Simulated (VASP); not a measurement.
Here is a VASP 6.6.1 calculation.

File INCAR:

```
PREC = Accurate ; ENCUT = 550
EDIFF = 1E-6 ; ISMEAR = 0
SIGMA = 0.15 ; LREAL = False
LASPH = True ; NELM = 300
ALGO = All ; ISIF = 2
LWAVE = False ; LCHARG = True
GGA = PS ; LVHAR = True
NBANDS = 23 ; GGA_COMPAT = False
ISEARCH = 1 ; KPAR = 4
```

File KPOINTS:

```
regular mesh
0
Gamma
  20 14 14
```

POSCAR

```
TiAl
1.0
   -3.1564740774      0.0000000000      0.0000000000
    0.0000000000      3.1564740774      3.1564740774
    0.0000000000      3.1564740774     -3.1564740774
Ti Al
2 2
Direct
    1.0000000000     -0.0502569269      0.0000000000
    1.0000000000      0.5502569269      0.5000000000
    0.5000000000      0.4490359215      0.0000000000
    0.5000000000      0.0509640785      0.5000000000
```

Potentials or basis: VASP PAW PBE potentials, release 64 (Ti_sv, Al).

The run is started by

```console
$ cat potpaw_PBE.64/Ti_sv/POTCAR potpaw_PBE.64/Al/POTCAR > POTCAR
$ mpirun -np 4 vasp_std > vasp.out
```

**Question.** What does it give for the pressure?

**Answer.** 0.9 GPa.

**Question.** Estimate the largest force.

**Answer.** 0.185 eV/Å.

Forces in eV/Å, atoms in the order of the input:
```
Ti   0.000  0.097  0.097
Ti   0.000 -0.097 -0.097
Al   0.000 -0.131 -0.131
Al   0.000  0.131  0.131
```

Caveat: the cell differs from its parent crystal (atoms displaced along a vibrational mode); the stress differs along the axes, from -4 to 3 GPa; the PAW data sets were made with another functional, which shifts forces and pressure a little.

Time and hardware: the PBEsol single point behind this (4 atoms in its input) took 2.3 min on 4 MPI ranks of Intel Xeon 6975P-C (Granite Rapids). The host was shared, so the time is rough.
